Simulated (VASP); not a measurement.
Here is a VASP 6.6.1 calculation.

The input POSCAR:

```
GaSb
1.0
    0.0000000000      2.9805292478      2.9805292478
    2.9805292478      0.0000000000      2.9805292478
    2.9805292478      2.9805292478      0.0000000000
Ga Sb
1 1
Direct
    0.0000000000      0.0000000000      0.0000000000
    0.2500000000      0.2500000000      0.2500000000
```

File INCAR.step1:

```
SYSTEM = GaSb
PREC     = Accurate       ! precision mode
ENCUT    = 550            ! plane-wave cutoff, eV
ISMEAR   = 0              ! smearing method
SIGMA    = 0.01           ! smearing width, eV
LREAL    = .False.        ! projectors in reciprocal space
LASPH    = .True.         ! aspherical terms in the spheres
NELM     = 120            ! most SCF steps
NBANDS   = 16             ! bands
GGA      = PE             ! functional
ALGO     = Normal         ! electronic algorithm
EDIFF    = 1E-5           ! SCF threshold, eV
LWAVE    = .True.         ! write WAVECAR
LCHARG   = .False.        ! write CHGCAR
GGA_COMPAT= .False.
```

File INCAR.step2:

```
SYSTEM = GaSb
PREC     = Accurate       ! precision mode
ENCUT    = 550            ! plane-wave cutoff, eV
EDIFF    = 1E-6           ! SCF threshold, eV
ISMEAR   = 0              ! smearing method
SIGMA    = 0.01           ! smearing width, eV
LREAL    = .False.        ! projectors in reciprocal space
LASPH    = .True.         ! aspherical terms in the spheres
NELM     = 120            ! most SCF steps
ALGO     = Normal         ! electronic algorithm
ISIF     = 2              ! what is computed and relaxed
LWAVE    = .False.        ! write WAVECAR
LCHARG   = .False.        ! write CHGCAR
METAGGA  = R2SCAN         ! meta-GGA
LMIXTAU  = .True.       
NBANDS   = 16             ! bands
ISTART   = 1            
GGA_COMPAT= .False.
```

File KPOINTS:

```
Automatic mesh
0
Gamma
  6 6 6
  0 0 0
```

Potentials or basis: VASP PAW PBE potentials, release 64 (Ga_d, Sb).

Launch:

```bash
$ cat potpaw_PBE.64/Ga_d/POTCAR potpaw_PBE.64/Sb/POTCAR > POTCAR
$ cp INCAR.step1 INCAR
$ mpirun -np 1 vasp_std > vasp.out
$ cp INCAR.step2 INCAR
$ mpirun -np 1 vasp_std > vasp.out
```

Question: What does it give for the band gap on the k mesh?

Answer: 0.87 eV (least direct gap 1.06 eV).

Question: Estimate the pressure.

Answer: 5.7 GPa.

Caveat: the cell stands under pressure; the PAW data sets were made with another functional, which shifts forces and pressure a little; spin-orbit coupling is left out, which moves the levels of the heavy elements. r2SCAN opens gaps a little over a GGA but as a rule still falls short of measured ones.

Timing: the r2SCAN single point behind this (2 atoms in its input) took 52 s (wall time) on one MPI rank of Intel Xeon 8481C. The host was shared, so the time is rough.
